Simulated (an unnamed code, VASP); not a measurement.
**One calculation of Ge, two programs**

```
CELL_PARAMETERS angstrom
-2.45846 2.61110 1.43695
2.45846 -2.61110 1.43695
2.45846 2.61110 -1.43695
ATOMIC_POSITIONS crystal
Ge 0.18594 0.93594 0.25000
Ge 0.81406 0.06406 0.75000
```

Change from the starting cell: strain -0.015 along x and y, +0.000 along z, atoms carried along.

Alike in both runs: task single point; functional PBEsol; k mesh 20 × 20 × 20; occupations gaussian, width 0.15 eV; no spin polarisation.

|  | VASP | unnamed code |
| --- | --- | --- |
| version | VASP 6.6.1 | unnamed code |
| potentials or method | VASP PAW PBE potentials, release 64 (Ge_d) | scalar-relativistic, plane waves, PAW |
| plane-wave cutoff (eV) | 520 | 420 |
| valence electrons in the cell | 28 | 28 |

VASP gave:

```
gap on the k mesh at the Fermi level (eV)                     : none
pressure (GPa)                                                : -0.4
traceless stress, the component that is largest in VASP (GPa) : -0.68
rms of the force components (eV/Å)                            : 0.029
```

**Question.** Which values does the unnamed code return?

**Answer.** gap on the k mesh at the Fermi level (eV): none; pressure (GPa): -0.3; traceless stress, the component that is largest in VASP (GPa): -0.71; rms of the force components (eV/Å): 0.029.

VASP's potentials were made for PBE, not for PBEsol. Atom by atom the forces differ by 0.000 eV/Å (rms over components). A gap of «none» marks a metal or a gap that the smearing closes.

Run times:

- unnamed code: 15 s of wall time on 1 thread of an Intel Xeon 6975P-C (Granite Rapids), started by `dft run input.yaml --threads 1 --pin off --max-ram 2560MiB --backend cpu --events-out ev --progress --plain --runs-dir out`.

Each time is that of a single run on a shared host, so it is rough. A run may also have computed things that aren't shown. The unnamed code was a development build. These times show the scale of the cost.
